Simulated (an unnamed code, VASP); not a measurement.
One calculation of Hf3TiO3, two programs

```
Hf Ti O
1.0
     6.68509    0.00000    0.00000
    -3.34255    5.78946    0.00000
     0.00000    0.00000    4.89476
Hf Ti O
3 1 3
Cartesian
  0.0000 0.0000 2.4474
  0.0000 3.8596 0.0000
  3.3425 1.9298 0.0000
  0.0000 0.0000 0.0000
  3.3425 0.0000 0.0000
  -1.6713 2.8947 0.0000
  1.6713 2.8947 0.0000
```

Alike in both runs: functional PBE; k mesh 4 × 4 × 3; occupations gaussian, width 0.2 eV; collinear spin.

The unnamed code relaxed the structure, and its values are those at the end. VASP's run is a single point on that final structure, the one shown.

|  | VASP | unnamed code |
| --- | --- | --- |
| version | VASP 6.6.1 | unnamed code |
| potentials or method | VASP PAW PBE potentials, release 64 (Hf_pv, Ti_sv, O) | scalar-relativistic, plane waves, PAW |
| plane-wave cutoff (eV) | 600 | 420 |
| valence electrons in the cell | 60 | 108 |

The unnamed code gave:

* gap on the k mesh at the Fermi level (eV): none
* pressure (GPa): 0.1
* net moment per atom (μB): 0.00

Problem. Which values does VASP return?

Solution. gap on the k mesh at the Fermi level (eV): none; pressure (GPa): -0.6; net moment per atom (μB): 0.00.

A gap of «none» marks a metal or a gap that the smearing closes. With one functional, cell and mesh, what is left measures potentials, basis and numerics. VASP's potentials hold 60 valence electrons a cell and the unnamed code's 108, so a difference there can come from the potentials and not from the codes. The unnamed code's warnings: seeded moment not kept.

The k mesh is coarse, so the values compare programs but aren't converged. Spin-orbit coupling is off throughout.

Run times:

- unnamed code: 6.8 min of wall time on 1 thread of an Intel Xeon at 2.5 GHz (Skylake/Cascade Lake), started by `dft run input.yaml --threads 1 --pin off --max-ram 2560MiB --backend cpu --events-out ev --progress --plain --runs-dir out`.

Each time is that of a single run on a host shared with other jobs, which can slow it. The unnamed code's time covers its whole relaxation, of 11 steps. The unnamed code was a development build.
